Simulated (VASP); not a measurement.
Set up this calculation in VASP 6.6.1, as the native input.

- Task: single point
- Functional: r2SCAN
- Potentials or basis: VASP PAW PBE potentials, release 64 (Al, Ni)
- Cutoff: 520 eV
- k mesh: 12 × 12 × 10
- Occupations: gaussian, width 0.1 eV
- Spin: no spin polarisation
- Dipole correction: no
- Further INCAR settings: ALGO = Normal; EDIFF = 1e-06; NBANDS = 32

The system is AlNi2.

```
CELL_PARAMETERS angstrom
3.97400 0.00000 0.00000
-1.98700 3.44159 0.00000
0.00000 0.00000 4.90426
ATOMIC_POSITIONS crystal
Al 0.33333 0.66667 0.18987
Al 0.66667 0.33333 0.81013
Ni 0.33333 0.66667 0.68511
Ni 0.66667 0.33333 0.31489
Ni 0.00000 0.00000 0.50000
Ni 0.00000 0.00000 0.00000
```

One way to write it, as run:

POSCAR

```
AlNi2
1.0
    3.9740030242      0.0000000000      0.0000000000
   -1.9870015121      3.4415875737      0.0000000000
    0.0000000000      0.0000000000      4.9042588200
Al Ni
2 4
Direct
    0.3333333333      0.6666666667      0.1898740600
    0.6666666667      0.3333333333      0.8101259400
    0.3333333333      0.6666666667      0.6851100400
    0.6666666667      0.3333333333      0.3148899600
    0.0000000000      0.0000000000      0.5000000000
    0.0000000000      0.0000000000      0.0000000000
```

INCAR.step1

```
PREC = Accurate ; ENCUT = 520
ISMEAR = 0 ; SIGMA = 0.1
LREAL = F ; LASPH = T
NELM = 100 ; NBANDS = 32
GGA = PE ; ALGO = Normal
EDIFF = 1E-4 ; LWAVE = T
LCHARG = F
```

INCAR.step2

```
PREC = Accurate ; ENCUT = 520
EDIFF = 1E-6 ; ISMEAR = 0
SIGMA = 0.1 ; LREAL = F
LASPH = T ; NELM = 100
ALGO = Normal ; ISIF = 2
LWAVE = F ; LCHARG = T
METAGGA = R2SCAN ; LMIXTAU = T
LELF = T ; LVHAR = T
NBANDS = 32 ; ISTART = 1
```

KPOINTS

```
Automatic mesh
0
Gamma
  12 12 10
```

Potentials or basis: VASP PAW PBE potentials, release 64 (Al, Ni).

Command:

```bash
$ cat potpaw_PBE.64/Al/POTCAR potpaw_PBE.64/Ni/POTCAR > POTCAR
$ cp INCAR.step1 INCAR
$ mpirun -np 1 vasp_std > vasp.out
$ cp INCAR.step2 INCAR
$ mpirun -np 1 vasp_std > vasp.out
```

It gave:

```
Pressure               : 0.7 GPa
Largest force          : 0.004 eV/Å
Band gap on the k mesh : zero (bands 23 and 24 overlap by 4.40 eV)
```

Caveat: the PAW data sets were made with another functional, which shifts forces and pressure a little.

It took 42 min on 1 thread of Intel Xeon 8259CL (shared host), peak memory 0.38 GiB.
